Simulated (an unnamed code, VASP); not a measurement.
## VO2 in VASP and in the unnamed code

INCAR

```
  PREC = Accurate
  ENCUT = 600
  EDIFF = 1E-6
  ISMEAR = -1
  SIGMA = 0.05
  LREAL = F
  LASPH = T
  NELM = 200
  ALGO = Normal
  ISIF = 2
  LWAVE = F
  LCHARG = T
  ISPIN = 2
  MAGMOM = 2 2 0 0 0 0
  LORBIT = 11
  LMAXMIX = 4
  GGA = RE
  IVDW = 12
  LELF = T
  LVHAR = T
  NBANDS = 38
  GGA_COMPAT = F
```

KPOINTS

```
regular mesh
0
Gamma
  6 6 9
```

Contents of POSCAR:

```
VO2
1.0
    4.5956009987      0.0000000000      0.0000000000
    0.0000000000      4.5956009987      0.0000000000
    0.0000000000      0.0000000000      3.1041602572
V O
2 4
Direct
    0.5000000000      0.5000000000      0.5000000000
    0.0000000000      0.0000000000      0.0000000000
    0.2003580000      0.7996420000      0.5000000000
    0.7996420000      0.2003580000      0.5000000000
    0.7003580000      0.7003580000      0.0000000000
    0.2996420000      0.2996420000      0.0000000000
```

Contents of input.yaml:

```yaml
crystal:
  lattice:
    - [4.5956009987, 0.0, 0.0]
    - [0.0, 4.5956009987, 0.0]
    - [0.0, 0.0, 3.1041602572]
  atoms:
    - { symbol: V, position: [0.5, 0.5, 0.5], spin: 2.0 }
    - { symbol: V, position: [0.0, 0.0, 0.0], spin: 2.0 }
    - { symbol: O, position: [0.200358, 0.799642, 0.5] }
    - { symbol: O, position: [0.799642, 0.200358, 0.5] }
    - { symbol: O, position: [0.700358, 0.700358, 0.0] }
    - { symbol: O, position: [0.299642, 0.299642, 0.0] }
hamiltonian:
  xc: revpbe
  pseudopotentials: { kind: paw }
  dispersion: d3bj
magnetization:
  spin_polarized: true
kpoints:
  mp_grid: { grid: [6, 6, 9] }
scf:
  occupations: { method: fermi_dirac, width: 0.05 }
output:
  forces: true
  stress: true
  eigenvalues: true
```

Alike in both runs: task single point; functional revPBE; dispersion D3(BJ); k mesh 6 × 6 × 9; occupations fermi-dirac, width 0.05 eV; collinear spin.

|  | VASP | unnamed code |
| --- | --- | --- |
| version | VASP 6.6.1 | unnamed code |
| potentials or method | VASP PAW PBE potentials, release 64 (V_sv, O) | unnamed-code PAW |
| plane-wave cutoff (eV) | 600 | 420 |
| valence electrons in the cell | 50 | 50 |

|  | VASP | unnamed code | unnamed code less VASP |
| --- | --- | --- | --- |
| gap on the k mesh at the Fermi level (eV) | none | none | - |
| pressure (GPa) | -21.6 | -21.9 | -0.31 |
| traceless stress, the component that is largest in VASP (GPa) | -9.84 | -9.96 | -0.121 |
| rms of the force components (eV/Å) | 0.105 | 0.105 | -0.0003 |
| net moment per atom (μB) | 0.33 | 0.33 | 0.000 |
| size of the moment on the site where the two differ most (μB) | 1.13 | 0.91 | -0.220 |

VASP's potentials were made for PBE, not for revPBE. Site moments also hang on the region over which each program counts them. Atom by atom the forces differ by 0.000 eV/Å (rms over components). A gap of «none» marks a metal or a gap that the smearing closes.

How long it took:

- unnamed code: 11 s of wall time on 2 threads of an Arm Neoverse V1, started by `dft run input.yaml --threads 2 --pin off --max-ram 5120MiB --backend cpu --events-out ev --progress --plain --runs-dir out`.

Each run was timed once on a host shared with other jobs, which can slow it. A time includes anything else that the run computed. The unnamed code was a development build.
